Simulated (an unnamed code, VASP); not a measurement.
**Two plane-wave programs on Bi4Te**

```
Bi Te
1.0
     5.90598    0.00000    0.00000
     0.00000    5.90598    0.00000
     0.00000    0.00000    5.90598
Bi Te
4 1
Cartesian
  1.8346 1.8346 1.8346
  4.0714 4.0714 1.8346
  1.8346 4.0714 4.0714
  4.0714 1.8346 4.0714
  0.0000 0.0000 0.0000
```

Change from the starting cell: species swapped into the SnI4 type (P-43m, No. 215).

Alike in both runs: functional PBE; k mesh 6 × 6 × 6; occupations gaussian, width 0.1 eV; no spin polarisation.

The unnamed code relaxed the structure, and its values are those at the end. VASP's run is a single point on that final structure, the one shown.

|  | VASP | unnamed code |
| --- | --- | --- |
| version | VASP 6.6.1 | unnamed code |
| potentials or method | VASP PAW PBE potentials, release 64 (Bi_d, Te) | scalar-relativistic, plane waves, PAW |
| plane-wave cutoff (eV) | 520 | 420 |
| valence electrons in the cell | 66 | 76 |

```tsv
	VASP	unnamed code	unnamed code less VASP
gap on the k mesh at the Fermi level (eV)	none	none	-
pressure (GPa)	0.0	0.0	+0.05
```

A gap of «none» marks a metal or a gap that the smearing closes. With one functional, cell and mesh, what is left measures potentials, basis and numerics. VASP's potentials hold 66 valence electrons a cell and the unnamed code's 76, so a difference there can come from the potentials and not from the codes.

Neither program's run includes spin-orbit coupling.

How long it took:

|  | unnamed code | VASP |
| --- | --- | --- |
| wall time | 97 s | not given |
| run on | 1 thread | 1 core |
| processor | Arm Neoverse V1 | Intel Xeon Platinum 8488C (Sapphire Rapids) |
| launch command | `dft run input.yaml --threads 1 --pin off --max-ram 2560MiB --backend cpu --events-out ev --progress --plain --runs-dir out` | `mpirun -np 1 vasp_std > vasp.out` |

Each run was timed once on a host shared with other jobs, which can slow it. The unnamed code's time covers its whole relaxation, of 5 steps. The unnamed code was a development build.
